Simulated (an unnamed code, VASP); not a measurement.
**ScIr: VASP beside the unnamed code**

The input INCAR:

```
PREC = Accurate ; ENCUT = 520
EDIFF = 1E-6 ; ISMEAR = -1
SIGMA = 0.05 ; LREAL = F
LASPH = T ; NELM = 80
ALGO = Normal ; ISIF = 2
LWAVE = F ; LCHARG = F
NBANDS = 17
```

KPOINTS

```
regular mesh
0
Gamma
  9 9 9
```

POSCAR

```
ScIr
1.0
    3.2060000000      0.0000000000      0.0000000000
    0.0000000000      3.2060000000      0.0000000000
    0.0000000000      0.0000000000      3.2060000000
Sc Ir
1 1
Direct
    0.4550000000      0.4550000000      0.4550000000
    0.0450000000      0.0450000000      0.0450000000
```

Input for the unnamed code:

```yaml
crystal:
  lattice:
    - [3.206, 0.0, 0.0]
    - [0.0, 3.206, 0.0]
    - [0.0, 0.0, 3.206]
  atoms:
    - { symbol: Sc, position: [0.455, 0.455, 0.455] }
    - { symbol: Ir, position: [0.045, 0.045, 0.045] }
kpoints:
  mp_grid: { grid: [9, 9, 9] }
scf:
  occupations: { method: fermi_dirac, width: 0.05 }
hamiltonian:
  xc: lda
  pseudopotentials: { kind: paw }
output:
  forces: true
  stress: true
  eigenvalues: true
  populations: true
```

Change from the starting cell: shortest bond scaled by 0.82, PAW files.

Alike in both runs: task single point; functional LDA; k mesh 9 × 9 × 9; occupations fermi-dirac, width 0.05 eV; no spin polarisation.

|  | VASP | unnamed code |
| --- | --- | --- |
| version | VASP 6.6.1 | unnamed code |
| potentials or method | VASP PAW LDA potentials, release 64 (Sc_sv, Ir) | PAW with the unnamed code's default frozen-core files, scalar-relativistic |
| plane-wave cutoff (eV) | 520 | 420 |
| valence electrons in the cell | 20 | 28 |

The unnamed code gave:

```
pressure (GPa)                                                : 7.3
traceless stress, the component that is largest in VASP (GPa) : 7.15
rms of the force components (eV/Å)                            : 2.325
```

Q: Estimate VASP's values.

A: Pressure (GPa): 8.8; traceless stress, the component that is largest in VASP (GPa): 7.71; rms of the force components (eV/Å): 2.435.

LDA's correlation is that of Perdew and Zunger in VASP and of Perdew and Wang (1992) in the unnamed code. Atom by atom the forces differ by 0.110 eV/Å (rms over components). VASP's potentials hold 20 valence electrons a cell and the unnamed code's 28, so a difference there can come from the potentials and not from the codes.

Neither program's run includes spin-orbit coupling.

Run times:

|  | VASP | unnamed code |
| --- | --- | --- |
| wall time | not given | 6 s |
| run on | 1 core | 1 thread |
| processor | AMD EPYC 7R13 (Zen 3) | Arm Neoverse V1 |
| launch command | `mpirun -np 1 vasp_std > vasp.out` | `dft run input.yaml --threads 1 --pin off --max-ram 2048MiB --backend cpu --events-out ev --progress --plain --runs-dir out` |

Each run was timed once on a shared host, so it is rough. A run may also have computed things that aren't shown. The unnamed code was a development build. These times show the scale of the cost.
